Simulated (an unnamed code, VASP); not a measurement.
VPb7S8: VASP beside the unnamed code

```
V Pb S
1.0
     0.00000    5.92370    5.92370
     5.92370    0.00000    5.92370
     5.92370    5.92370    0.00000
V Pb S
1 7 8
Direct
  0.99697 0.99556 0.01357
  0.00122 0.99971 0.49365
  0.99639 0.49967 0.00585
  0.00124 0.50698 0.49375
  0.50120 0.99491 0.00582
  0.50838 0.99976 0.49386
  0.50126 0.49973 0.00566
  0.48625 0.48473 0.54587
  0.25339 0.25190 0.24437
  0.24624 0.24486 0.75879
  0.22400 0.77648 0.22448
  0.24636 0.75124 0.75886
  0.77786 0.22260 0.22454
  0.75272 0.24496 0.75882
  0.77768 0.77641 0.22454
  0.75425 0.75276 0.74181
```

Alike in both runs: functional PBEsol; k mesh 3 × 3 × 3; occupations gaussian, width 0.05 eV; collinear spin; Hubbard terms V d U = 3.0 eV.

The unnamed code relaxed the structure, and its values are those at the end. VASP's run is a single point on that final structure, the one shown.

```csv
,VASP,unnamed code
version,VASP 6.6.1,unnamed code
potentials or method,"VASP PAW PBE potentials, release 64 (V_sv, Pb_d, S)","scalar-relativistic, plane waves, PAW"
plane-wave cutoff (eV),520,420
valence electrons in the cell,159,159
```

|  | VASP | unnamed code | unnamed code less VASP |
| --- | --- | --- | --- |
| gap on the k mesh at the Fermi level (eV) | 0.11 | 0.16 | +0.049 |
| least direct gap on the mesh (eV) | 0.11 | 0.16 | +0.049 |
| pressure (GPa) | -2.5 | -2.5 | +0.03 |
| rms of the force components (eV/Å) | 0.019 | 0.013 | -0.0060 |
| net moment per atom (μB) | 0.19 | 0.19 | 0.000 |
| size of the moment on the site where the two differ most (μB) | 2.69 | 2.56 | -0.129 |

VASP's potentials were made for PBE, not for PBEsol. Site moments also hang on the region over which each program counts them. The programs project onto different local orbitals, so the same U acts differently, and such runs can settle in different states. The unnamed code's warnings: stress scf threshold loose.

Neither program's run includes spin-orbit coupling.

Run times:

|  | VASP | unnamed code |
| --- | --- | --- |
| wall time | not given | 112 s |
| run on | 8 cores (one MPI rank each) | 8 threads |
| processor | Intel Xeon Platinum 8375C (Ice Lake) | Intel Xeon Platinum 8581C (Emerald Rapids) |
| launch command | `mpirun -np 8 vasp_std > vasp.out` | `dft run input.yaml --threads 8 --pin off --max-ram 14336MiB --backend cpu --events-out ev --progress --plain --runs-dir out` |

Each time is that of a single run on a host shared with other jobs, which can slow it. The unnamed code's time covers its whole relaxation, of 11 steps. The unnamed code was a development build.
